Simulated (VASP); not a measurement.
Here is a VASP 6.6.1 calculation.

INCAR

```
SYSTEM = LiNbO3
PREC = Accurate
ENCUT = 520
EDIFF = 1E-6
ISMEAR = 0
SIGMA = 0.05
LREAL = Auto
LASPH = .True.
NELM = 100
ALGO = Normal
ISIF = 2
LWAVE = .False.
LCHARG = .True.
GGA = PE
LELF = .True.
LVHAR = .True.
ISYM = 0
NBANDS = 84
LUSENCCL = .False.
```

The input KPOINTS:

```
Automatic mesh
0
Gamma
  5 5 3
  0 0 0
```

The input POSCAR:

```
LiNbO3
1.0
   -5.1896854048      0.0000000000      0.0000000000
   -2.5948427024     -4.4943993982      0.0000000000
   -2.5948427024     -1.4981331327     12.3443622691
Li Nb O
4 4 12
Direct
    0.4097951334      0.4097951334      0.4729145997
    0.8692908134      0.8692908134      0.0944275598
    0.1395429734      0.1395429734      0.2836710797
    0.6800472935      0.6800472935      0.6621581196
    0.5162288148      0.5162288148      0.1536135556
    1.0567331348      1.0567331348      0.5321005955
    0.3269852949      0.3269852949      0.7213441154
    0.7864809748      0.7864809748      0.3428570755
    0.3277289194      0.6908283972      0.6033917308
    0.7872245993      0.1503240771      0.2249046909
    0.0803509527      0.3277289194      0.6033917308
    0.5398466326      0.7872245993      0.2249046909
    0.6908283972      0.0803509527      0.6033917308
    0.1503240771      0.5398466326      0.2249046909
    0.5169724393      0.2695944726      0.0356611710
    0.0574767593      0.8100987926      0.4141482109
    0.2695944726      0.8800719171      0.0356611710
    0.8100987926      0.4205762371      0.4141482109
    0.8800719171      0.5169724393      0.0356611710
    0.4205762371      0.0574767593      0.4141482109
```

Potentials or basis: VASP PAW PBE potentials, release 64 (Li_sv, Nb_sv, O).

Command:

```bash
$ cat potpaw_PBE.64/Li_sv/POTCAR potpaw_PBE.64/Nb_sv/POTCAR potpaw_PBE.64/O/POTCAR > POTCAR
$ mpirun -np 1 vasp_std > vasp.out
```

Estimate the band gap on the k mesh.

zero (bands 68 and 69 overlap by 0.10 eV).

What does it give for the largest force?

3.953 eV/Å.

Forces on the atoms (eV/Å):
```
Li   0.000  0.000 -0.472
Li   0.001  0.000 -0.206
Li   0.002  0.001 -0.506
Li   0.000  0.000 -0.953
Nb   0.000  0.000 -2.876
Nb   0.000 -0.001 -3.953
Nb   0.000  0.000 -2.394
Nb  -0.001 -0.001 -3.157
O    0.031  1.479  2.330
O   -0.169  1.004  1.234
O   -1.299 -0.715  2.327
O   -0.785 -0.649  1.233
O    1.265 -0.767  2.331
O    0.953 -0.351  1.234
O   -0.491 -0.985  0.058
O   -0.717 -0.292  1.218
O   -0.608  0.918  0.057
O    0.105  0.769  1.219
O    1.099  0.069  0.056
O    0.614 -0.479  1.220
```

Caveat: the cell differs from its parent crystal (the distance across one plane changed); forces of over 1 eV/Å act on the atoms, so gaps and moduli don't describe the material at rest.

The PBE single point behind this (20 atoms in its input) took 15 min (wall time) on one NVIDIA H100 GPU, with one MPI rank of AMD EPYC 7R13 (Zen 3). The host and GPU were shared, so the time is rough.
